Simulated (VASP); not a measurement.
# Zn (P-1) in VASP: single point with PBEsol

Aim: the single point of Zn with PBEsol.

All numbers are computed with VASP 6.6.1; they aren't measurements. Logs are shortened: lines on timing, memory, paths and dates and some standing lists are left out, and cuts for length are marked.

## 1. The cell of the first run

The typed cell holds 2 atoms: a = 2.665 Å, b = 2.688 Å, c = 4.947 Å, α = 90.41°, β = 91.14°, γ = 120.85°.

## 2. Single point, PBEsol (equal xy, yz and zx shear strains of -2 %)

Input file INCAR:

```
SYSTEM = Zn
PREC     = Accurate       ! precision mode
ENCUT    = 520            ! plane-wave cutoff, eV
EDIFF    = 1E-6           ! SCF threshold, eV
ISMEAR   = -1             ! smearing method
SIGMA    = 0.03           ! smearing width, eV
LREAL    = .FALSE.        ! projectors in reciprocal space
LASPH    = .TRUE.         ! aspherical terms in the spheres
NELM     = 60             ! most SCF steps
ALGO     = Normal         ! electronic algorithm
ISIF     = 2              ! what is computed and relaxed
LWAVE    = .FALSE.        ! write WAVECAR
LCHARG   = .TRUE.         ! write CHGCAR
GGA      = PS             ! functional
LELF     = .TRUE.         ! ELF
LVHAR    = .TRUE.       
NBANDS   = 19             ! bands
```

Input file KPOINTS:

```
regular mesh
0
G
  18 18 8
  0 0 0
```

Input file POSCAR:

```
Zn
1.0
    2.6647980532     -0.0266479805     -0.0266479805
   -1.3554768547      2.3211068003     -0.0097538378
   -0.0494670000     -0.0494670000      4.9467000000
Zn
2
Direct
    0.3333333333      0.6666666667      0.2500000000
    0.6666666667      0.3333333333      0.7500000000
```

Potentials or basis: VASP PAW PBE potentials, release 64 (Zn).

Started as:

```sh
cat potpaw_PBE.64/Zn/POTCAR > POTCAR
mpirun -np 1 vasp_std > vasp.out
```

OUTCAR:

```text
SYSTEM = Zn
   PREC = Accurate
   ENCUT = 520
   EDIFF = 1E-6
   ISMEAR = -1
   LREAL = .FALSE.
   LASPH = .TRUE.
   NELM = 60
   ISIF = 2
   GGA = PS

 ion  position               nearest neighbor table
   1  0.333  0.667  0.250-   2 2.87   2 2.89   2 2.91   2 2.93   2 2.94   2 2.94
   2  0.667  0.333  0.750-   1 2.87   1 2.89   1 2.91   1 2.93   1 2.94   1 2.94

  LATTYP: Found a triclinic cell.
 ALAT       =     2.6420046118
 B/A-ratio  =     1.0087281861
 C/A-ratio  =     1.8725155222
 COS(alpha) =     0.0198960208
 COS(beta)  =     0.0274156886
 COS(gamma) =     0.4869832429

  Lattice vectors:

 A1 = (   1.3093211985,   2.2944588198,  -0.0364018183)
 A2 = (   2.6647980532,  -0.0266479805,  -0.0266479805)
 A3 = (   0.0494670000,   0.0494670000,  -4.9467000000)

Analysis of symmetry for initial positions (statically):
=====================================================================
 Subroutine PRICEL returns:
 Original cell was already a primitive cell.

 Routine SETGRP: Setting up the symmetry group for a
 triclinic supercell.

 Subroutine GETGRP returns: Found  2 space group operations
 (whereof  2 operations were pure point group operations)
 out of a pool of  2 trial point group operations.

The static configuration has the point symmetry S_2 .

Analysis of symmetry for dynamics (positions and initial velocities):
=====================================================================
 Subroutine PRICEL returns:
 Original cell was already a primitive cell.

 Routine SETGRP: Setting up the symmetry group for a
 triclinic supercell.

 Subroutine GETGRP returns: Found  2 space group operations
 (whereof  2 operations were pure point group operations)
 out of a pool of  2 trial point group operations.

The dynamic configuration has the point symmetry S_2 .

 Subroutine INISYM returns: Found  2 space group operations
 (whereof  2 operations are pure point group operations),
 and found     1 'primitive' translations

----------------------------------------------------------------------------------------

                                     Primitive cell

  volume of cell :      30.4119

  direct lattice vectors                    reciprocal lattice vectors
     2.664798053 -0.026647981 -0.026647981     0.377527693  0.220493249  0.005980209
    -1.355476855  2.321106800 -0.009753838     0.004377817  0.433403896  0.004377817
    -0.049467000 -0.049467000  4.946700000     0.002042382  0.002042382  0.202195820

  length of vectors
     2.665064520  2.687926602  4.947194645     0.437241574  0.433448114  0.202216449

  position of ions in fractional coordinates (direct lattice)
     0.333333333  0.666666667  0.250000000
     0.666666667  0.333333333  0.750000000

  ion indices of the primitive-cell ions
   primitive index   ion index
                 1           1
                 2           2

----------------------------------------------------------------------------------------

 KPOINTS: regular mesh

Automatic generation of k-mesh.
 Grid dimensions read from file:
 generate k-points for:   18   18    8

 Generating k-lattice:

  Cartesian coordinates                     Fractional coordinates (reciprocal lattice)
     0.020973761  0.012249625  0.000332234     0.055555556 -0.000000000  0.000000000
     0.000243212  0.024077994  0.000243212    -0.000000000  0.055555556  0.000000000
     0.000255298  0.000255298  0.025274477    -0.000000000  0.000000000  0.125000000

  Length of vectors
     0.024291199  0.024080451  0.025277056

  Shift w.r.t. Gamma in fractional coordinates (k-lattice)
     0.000000000  0.000000000  0.000000000

 Subroutine IBZKPT returns following result:
 ===========================================

 Found   1300 irreducible k-points:

 Following reciprocal coordinates:
            Coordinates               Weight
  0.000000  0.000000  0.000000      1.000000
  0.055556 -0.000000 -0.000000      2.000000
  0.111111 -0.000000 -0.000000      2.000000
  0.166667 -0.000000  0.000000      2.000000
  0.222222 -0.000000  0.000000      2.000000
  0.277778 -0.000000 -0.000000      2.000000
[... 16 lines left out ...]
 -0.333333  0.055556  0.000000      2.000000
 -0.277778  0.055556  0.000000      2.000000
 [... further k-points ...]
   k-points           NKPTS =   1300   k-points in BZ     NKDIM =   1300   number of bands    NBANDS=     19
   number of dos      NEDOS =    301   number of ions     NIONS =      2
   total plane-waves  NPLWV =  16000
   dimension x,y,z NGX =    20 NGY =   20 NGZ =   40
   dimension x,y,z NGXF=    40 NGYF=   40 NGZF=   80
   ions per type =               2
   NGX,Y,Z   is equivalent  to a cutoff of  12.48, 12.37, 13.44 a.u.
   NGXF,Y,Z  is equivalent  to a cutoff of  24.95, 24.74, 26.88 a.u.
 SYSTEM =  Zn
   PREC   = accura    normal or accurate (medium, high low for compatibility)
   ISTART =      0    job   : 0-new  1-cont  2-samecut
   ICHARG =      2    charge: 1-file 2-atom 10-const
   ISPIN  =      1    spin polarized calculation?
   LNONCOLLINEAR =      F non collinear calculations
   LSORBIT =      F    spin-orbit coupling
   LASPH  =      T    aspherical Exc in radial PAW
   ENCUT  =  520.0 eV  38.22 Ry    6.18 a.u.   4.96  5.00  9.20*2*pi/ulx,y,z
   NELM   =     60;   NELMIN=  2; NELMDL= -5     # of ELM steps
   EDIFF  = 0.1E-05   stopping-criterion for ELM
   LREAL  =      F    real-space projection
   EDIFFG = 0.1E-04   stopping-criterion for IOM
   NSW    =      0    number of steps for IOM
   IBRION =     -1    ionic relax: 0-MD 1-quasi-New 2-CG
   NFREE  =      0    steps in history (QN), initial steepest desc. (CG)
   ISIF   =      2    stress and relaxation
   ISYM   =      2    0-nonsym 1-usesym 2-fastsym
   POTIM  = 0.5000    time-step for ionic-motion
   TEBEG  =    0.0;   TEEND  =   0.0 temperature during run
   PSTRESS=    0.0 pullay stress
   NELECT =      24.0000    total number of electrons
   NUPDOWN=      -1.0000    fix difference up-down
   EMIN   =  10.00;   EMAX   =-10.00  energy-range for DOS
   EFERMI =   0.00;   METHOD = LEGACY
   ISMEAR =    -1;   SIGMA  =   0.03  broadening in eV -4-tet -1-fermi 0-gaus
   EFERMI_NEDOS =   21; number of points for ismear=-14 and -15
   IALGO  =     38    algorithm
   IMIX   =      4    mixing-type and parameters
     AMIX     =   0.40;   BMIX     =  1.00
     AMIX_MAG =   1.60;   BMIX_MAG =  1.00
  volume/ion in A,a.u.               =      15.21       102.61
  Fermi-wavevector in a.u.,A,eV,Ry     =   1.512855  2.858882 31.140075  2.288731
  Thomas-Fermi vector in A             =   2.622724
   LORBIT       =      0    0 simple, 1 ext, 2 COOP (PROOUT), +10 PAW based schemes
   GGA     = PS    functional components
   LHFCALC =     F    Hartree Fock is set to
   AEXX    =    0.0000 exact exchange contribution
   IVDW    =     0    specifies the selected vdW correction
   LEPSILON=     F    determine dielectric tensor
   LRPA    =     F    only Hartree local field effects (RPA)
 non-spin polarized calculation
  energy-cutoff  :      520.00
  volume of cell :       30.41
 maximum number of plane-waves:       839
   NGX =  9   NGY =  9   NGZ = 19

 number of electron      24.0000008 magnetization

 Free energy of the ion-electron system (eV)
  ---------------------------------------------------
  ext. energy  EPLUGINS =         0.00000000
  ---------------------------------------------------
  free energy    TOTEN  =        -3.13572774 eV

  energy without entropy =       -3.13438612  energy(sigma->0) =       -3.13505693

 E-fermi :   3.0422     XC(G=0): -11.7016

 val. band max:        3.0376318150   @ k =  -0.4444  -0.2222   0.2500
 cond. band min:       3.0506353970   @ k =   0.0556  -0.2778   0.1250
 fundamental gap:      0.0130035820
 Fermi energy:         3.0422269660

 k-point     1 :       0.0000    0.0000    0.0000
  band No.  band energies     occupation
      1      -7.4774      2.00000
      2      -5.6466      2.00000
      3      -4.9419      2.00000
      4      -4.7535      2.00000
      5      -4.7007      2.00000
      6      -4.6681      2.00000
[... 11 lines left out ...]
     18      21.6648      0.00000
     19      22.2273      0.00000

 k-point     2 :       0.0556   -0.0000   -0.0000
  band No.  band energies     occupation
      1      -7.3839      2.00000
      2      -5.6048      2.00000
      3      -4.9311      2.00000
      4      -4.7336      2.00000
      5      -4.6821      2.00000
      6      -4.6763      2.00000
[... 11 lines left out ...]
     18      21.0379      0.00000
     19      22.5298      0.00000

 k-point     3 :       0.1111   -0.0000   -0.0000
  band No.  band energies     occupation
      1      -7.1066      2.00000
      2      -5.4903      2.00000
      3      -4.9049      2.00000
      4      -4.7160      2.00000
      5      -4.6709      2.00000
      6      -4.6527      2.00000
[... 11 lines left out ...]
     18      20.5058      0.00000
     19      22.0398      0.00000

 k-point     4 :       0.1667   -0.0000    0.0000
  band No.  band energies     occupation
      1      -6.6599      2.00000
      2      -5.3402      2.00000
      3      -4.8814      2.00000
      4      -4.7424      2.00000
      5      -4.6638      2.00000
      6      -4.5665      2.00000
[... 11 lines left out ...]
     18      19.0350      0.00000
     19      20.5779      0.00000

 k-point     5 :       0.2222   -0.0000    0.0000
  band No.  band energies     occupation
      1      -6.0921      2.00000
      2      -5.2335      2.00000
      3      -4.8427      2.00000
      4      -4.7619      2.00000
      5      -4.7474      2.00000
      6      -4.5563      2.00000
[... 11 lines left out ...]
     18      18.3076      0.00000
     19      19.0169      0.00000

 k-point     6 :       0.2778   -0.0000   -0.0000
  band No.  band energies     occupation
      1      -5.5817      2.00000
      2      -5.2324      2.00000
      3      -4.9117      2.00000
      4      -4.7646      2.00000
      5      -4.6632      2.00000
      6      -4.5403      2.00000
[... 11 lines left out ...]
     18      17.7789      0.00000
     19      19.4113      0.00000

 k-point     7 :       0.3333   -0.0000    0.0000
  band No.  band energies     occupation
      1      -5.3901      2.00000
      2      -5.2791      2.00000
      3      -5.0405      2.00000
      4      -4.6833      2.00000
      5      -4.6099      2.00000
      6      -4.5277      2.00000
[... 11 lines left out ...]
     18      17.3716      0.00000
     19      19.0254      0.00000

 k-point     8 :       0.3889   -0.0000    0.0000
  band No.  band energies     occupation
      1      -5.3937      2.00000
      2      -5.3169      2.00000
      3      -5.1329      2.00000
      4      -4.6759      2.00000
      5      -4.5990      2.00000
      6      -4.5560      2.00000
[... 256 lines left out ...]
 k-point    20 :       0.5000    0.0556    0.0000
  band No.  band energies     occupation
      1      -5.4123      2.00000
      2      -5.3228      2.00000
      3      -5.1937      2.00000
      4      -4.7169      2.00000
      5      -4.5947      2.00000
      6      -4.5328      2.00000
[... 11 lines left out ...]
     18      17.1479      0.00000
     19      17.9599      0.00000

 k-point    21 :      -0.4444    0.0556    0.0000
  band No.  band energies     occupation
      1      -5.3858      2.00000
      2      -5.3039      2.00000
      3      -5.1578      2.00000
      4      -4.6945      2.00000
      5      -4.5806      2.00000
      6      -4.5652      2.00000
[... 11 lines left out ...]
     18      17.3580      0.00000
     19      18.1138      0.00000

 k-point    22 :      -0.3889    0.0556    0.0000
  band No.  band energies     occupation
      1      -5.3504      2.00000
      2      -5.2740      2.00000
      3      -5.0861      2.00000
      4      -4.6641      2.00000
      5      -4.6216      2.00000
      6      -4.5468      2.00000
[... 11 lines left out ...]
     18      17.7770      0.00000
     19      18.4016      0.00000

 k-point    23 :      -0.3333    0.0556    0.0000
  band No.  band energies     occupation
      1      -5.4021      2.00000
      2      -5.2310      2.00000
      3      -4.9787      2.00000
      4      -4.7223      2.00000
      5      -4.6180      2.00000
      6      -4.5929      2.00000
[... 11 lines left out ...]
     18      18.3772      0.00000
     19      18.8276      0.00000

 k-point    24 :      -0.2778    0.0556    0.0000
  band No.  band energies     occupation
      1      -5.7573      2.00000
      2      -5.1964      2.00000
      3      -4.8425      2.00000
      4      -4.8101      2.00000
      5      -4.7659      2.00000
      6      -4.5466      2.00000
[... 11 lines left out ...]
     18      19.0105      0.00000
     19      19.1695      0.00000

 [... further k-points ...]
[... 5 lines left out ...]
  --------------------------------------------------------------------------------------
  -------------------------------------------------------------------------------------
  Total       -1.0760011     -1.0232292     -0.7026307      0.1680329      0.1404653      0.1340306
  in kB      -56.6865054    -53.9063435    -37.0163896      8.8524069      7.4000720      7.0610782
  external PRESSURE =     -49.2030795 kB  Pullay stress =       0.0000000 kB

 VOLUME and BASIS-vectors are now :
 -----------------------------------------------------------------------------
  energy-cutoff  :      520.00
  volume of cell :       30.41
      direct lattice vectors                 reciprocal lattice vectors
     2.664798053 -0.026647981 -0.026647981     0.377527693  0.220493249  0.005980209
    -1.355476855  2.321106800 -0.009753838     0.004377817  0.433403896  0.004377817
    -0.049467000 -0.049467000  4.946700000     0.002042382  0.002042382  0.202195820

 POSITION                                       TOTAL-FORCE (eV/Angst)
 -----------------------------------------------------------------------------------
     -0.02775      1.52616      1.22129        -0.006253      0.000729      0.000281
      1.28761      0.71884      3.68901         0.006253     -0.000729     -0.000281
 -----------------------------------------------------------------------------------
    total drift:                                0.000000     -0.000000      0.000000

  FREE ENERGIE OF THE ION-ELECTRON SYSTEM (eV)
  ---------------------------------------------------
  free  energy   TOTEN  =        -3.1357277443 eV

  energy  without entropy=       -3.1343861195  energy(sigma->0) =       -3.13505693
```

Run time: 11 min. Hardware: 1 thread of Intel Xeon 8481C, shared host; peak memory 0.65 GiB.

Results:

```yaml
Free_energy: -3.1357 eV
Pressure: -4.9 GPa
Largest_force: 0.006 eV/Å
Band_gap_on_the_k_mesh: zero (bands 12 and 13 overlap by 4.70 eV)
```

Forces in eV/Å, atoms in the order of the input:
```
Zn  -0.006  0.001  0.000
Zn   0.006 -0.001  0.000
```

Levels at points of the mesh, in eV from the Fermi level:
```csv
k point,band 9,band 10,band 11,band 12,band 13,band 14,band 15,band 16
"(0.00, 0.00, 0.00)",-7.36,-7.17,-7.16,-3.75,-3.13,13.52,16.95,17.17
"(0.50, 0.00, 0.00)",-6.98,-6.96,-2.86,-2.14,2.50,3.70,4.05,5.81
"(0.00, 0.50, 0.00)",-6.99,-6.97,-2.95,-2.27,2.44,3.50,3.93,5.65
"(0.50, 0.50, 0.00)",-6.99,-6.97,-3.05,-2.41,2.38,3.29,3.81,5.50
"(0.00, 0.00, 0.50)",-7.27,-7.26,-7.23,-7.23,4.48,4.48,18.11,18.32
"(0.50, 0.00, 0.50)",-6.97,-6.96,-2.03,-1.74,-0.05,0.40,9.58,10.70
"(0.00, 0.50, 0.50)",-6.98,-6.97,-2.09,-1.87,-0.16,0.18,9.61,10.43
"(0.50, 0.50, 0.50)",-6.98,-6.98,-2.11,-2.03,-0.21,-0.09,9.75,10.05
```

Caveat: the cell differs from its parent crystal (equal xy, yz and zx shear strains of -2 %); the cell stands under tension; the PAW data sets were made with another functional, which shifts forces and pressure a little.
